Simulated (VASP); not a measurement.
PbS:

```
Pb S
1.0
     2.07995   -5.99130    0.00000
     2.07995    5.99130    0.00000
     0.00000    0.00000    4.27932
Pb S
2 2
Direct
  0.13056 0.86944 0.25000
  0.86944 0.13056 0.75000
  0.35480 0.64520 0.25000
  0.64520 0.35480 0.75000
```

```yaml
Program: VASP 6.6.1
Task: relaxation of cell and atoms
Functional: BLYP
Dispersion: D3(BJ)
Potentials_or_basis: VASP PAW PBE potentials, release 64 (Pb_d, S)
Cutoff: 600 eV
k_mesh: 7 × 7 × 6
Occupations: fermi-dirac, width 0.05 eV
Spin: no spin polarisation
```

At the start: pressure 0.0 GPa; volume 26.66 Å³/atom.

Question: Where does the relaxation end?

Answer: Over 16 steps the energy falls by 5.5 meV/atom and the volume is 25.98 Å³/atom (-2.6 %); space group Cmcm (No. 63, to 0.1 Å) before and after.

The path:
```csv
step,energy change (eV),largest force (eV/Å),pressure (GPa),volume (Å³)
1,0.0000,0.2697,0.02,106.65
2,-0.0075,0.1240,-0.36,106.72
3,-0.0087,0.0455,-0.54,106.75
4,-0.0146,0.0402,-0.23,105.69
5,-0.0191,0.0251,0.31,103.93
6,-0.0215,0.0272,0.01,104.19
7,-0.0216,0.0281,-0.04,104.23
8,-0.0216,0.0285,-0.07,104.24
9,-0.0216,0.0285,-0.05,104.24
10,-0.0218,0.0262,-0.03,104.13
11,-0.0220,0.0199,0.06,103.83
12,-0.0221,0.0266,-0.05,103.98
13,-0.0221,0.0244,-0.04,103.95
14,-0.0221,0.0211,-0.02,103.93
15,-0.0221,0.0131,0.01,103.92
16,-0.0222,0.0048,0.03,103.91
```

Final structure:
```
Pb S
1.0
     2.06467   -5.85149    0.00000
     2.06467    5.85149    0.00000
     0.00000    0.00000    4.30022
Pb S
2 2
Direct
  0.12629 0.87371 0.25000
  0.87371 0.12629 0.75000
  0.35917 0.64083 0.25000
  0.64083 0.35917 0.75000
```

Caveat: the PAW data sets were made with another functional, which shifts forces and pressure a little.

The BLYP+D3(BJ) cell relaxation behind this (4 atoms in its input) needed 24 min of wall time on one MPI rank of Intel Xeon 6975P-C (Granite Rapids). Launch command: `mpirun -np 1 vasp_std > vasp.out`. The host was shared, so the time is rough.
